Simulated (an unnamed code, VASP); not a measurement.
**Two plane-wave programs on Si**

Contents of INCAR:

```
SYSTEM = Si
ALGO = Normal
DIPOL = 0.5 0.5 0.500
EDIFF = 1E-6
ENCUT = 520
IDIPOL = 3
ISIF = 2
ISMEAR = 0
LASPH = .TRUE.
LCHARG = .TRUE.
LDIPOL = .TRUE.
LELF = .TRUE.
LREAL = .FALSE.
LVACPOTAV = .TRUE.
LVHAR = .TRUE.
LWAVE = .FALSE.
NBANDS = 11
NELM = 60
PREC = Accurate
SIGMA = 0.1
```

File KPOINTS:

```
k-points
0
G
  15 15 1
  0 0 0
```

Contents of POSCAR:

```
Si
1.0
    4.0150000000      0.0000000000      0.0000000000
   -2.0075000000      3.4770919962      0.0000000000
    0.0000000000      0.0000000000     28.0000000000
Si
2
Direct
    0.3333333333      0.6666666667      0.5076607143
    0.6666666667      0.3333333333      0.4923392857
```

Input for the unnamed code:

```yaml
crystal:
  lattice:
    - [4.015, 0.0, 0.0]
    - [-2.0075, 3.4770919962, 0.0]
    - [0.0, 0.0, 28.0]
  atoms:
    - { symbol: Si, position: [0.3333333333, 0.6666666667, 0.5076607143] }
    - { symbol: Si, position: [0.6666666667, 0.3333333333, 0.4923392857] }
  periodic: [true, true, false]
basis:
  ecutwfc: 420
kpoints:
  mp_grid: { grid: [15, 15, 1] }
hamiltonian:
  xc: lda
  pseudopotentials: { kind: paw, paw: { folder: soft_1 } }
scf:
  occupations: { method: gaussian, width: 0.1 }
output:
  forces: true
  stress: true
  eigenvalues: true
```

Alike in both runs: task single point; functional LDA; k mesh 15 × 15 × 1; occupations gaussian, width 0.1 eV; no spin polarisation.

|  | VASP | unnamed code |
| --- | --- | --- |
| version | VASP 6.6.1 | unnamed code |
| potentials or method | VASP PAW LDA potentials, release 64 (Si), cutoff 520 eV | scalar-relativistic, plane waves, PAW |
| valence electrons in the cell | 8 | 8 |

|  | VASP | unnamed code | unnamed code less VASP |
| --- | --- | --- | --- |
| gap on the k mesh at the Fermi level (eV) | none | none | - |
| rms of the force components (eV/Å) | 0.116 | 0.116 | -0.0003 |
| work function, face that differs most (eV) | 4.83 | 4.82 | -0.011 |

LDA's correlation is that of Perdew and Zunger in VASP and of Perdew and Wang (1992) in the unnamed code. Atom by atom the forces differ by 0.000 eV/Å (rms over components). A gap of «none» marks a metal or a gap that the smearing closes.

Time and hardware:

|  | unnamed code | VASP |
| --- | --- | --- |
| wall time | 5.7 s | not given |
| run on | 1 thread | 1 core |
| processor | Arm Neoverse V1 | Intel Xeon 8259CL |
| launch command | `dft run input.yaml --threads 1 --pin off --max-ram 3072MiB --backend cpu --events-out ev --progress --plain --runs-dir out` | `mpirun -np 1 vasp_std > vasp.out` |

Each run was timed once on a host shared with other jobs, which can slow it. A run may also have computed things that aren't shown. The unnamed code was a development build. These times show the scale of the cost.
